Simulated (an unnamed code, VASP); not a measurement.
## One calculation of HgTe, two programs

```
CELL_PARAMETERS angstrom
2.96643 -3.47839 0.03337
2.96643 3.47839 0.03337
0.06613 0.00000 5.87818
ATOMIC_POSITIONS crystal
Hg 0.33194 0.66806 0.75000
Hg 0.66806 0.33194 0.25000
Te 0.77075 0.22925 0.75000
Te 0.22925 0.77075 0.25000
```

Change from the starting cell: strain +0.0225 x Voigt [0, 0, 0, 0, 1, 0], atoms carried along.

Alike in both runs: task single point; functional PBE; k mesh 10 × 10 × 8; occupations gaussian, width 0.15 eV; no spin polarisation.

```csv
,VASP,unnamed code
version,VASP 6.6.1,unnamed code
potentials or method,"VASP PAW PBE potentials, release 64 (Hg, Te), cutoff 520 eV","scalar-relativistic, plane waves, PAW"
valence electrons in the cell,36,72
```

```tsv
	VASP	unnamed code	unnamed code less VASP
gap on the k mesh at the Fermi level (eV)	none	none	-
pressure (GPa)	0.1	0.0	-0.07
traceless stress, the component that is largest in VASP (GPa)	-0.32	-0.32	-0.004
rms of the force components (eV/Å)	0.003	0.001	-0.0027
```

Atom by atom the forces differ by 0.004 eV/Å (rms over components). A gap of «none» marks a metal or a gap that the smearing closes. VASP's potentials hold 36 valence electrons a cell and the unnamed code's 72, so a difference there can come from the potentials and not from the codes.

Spin-orbit coupling is off throughout.

How long it took:

- unnamed code: 19 s of wall time on 1 thread of an AMD EPYC 9R45 (Zen 5), started by `dft run input.yaml --threads 1 --pin off --max-ram 2560MiB --backend cpu --events-out ev --progress --plain --runs-dir out`.

Each time is that of a single run on a host shared with other jobs, which can slow it. A time includes anything else that the run computed. The unnamed code was a development build.
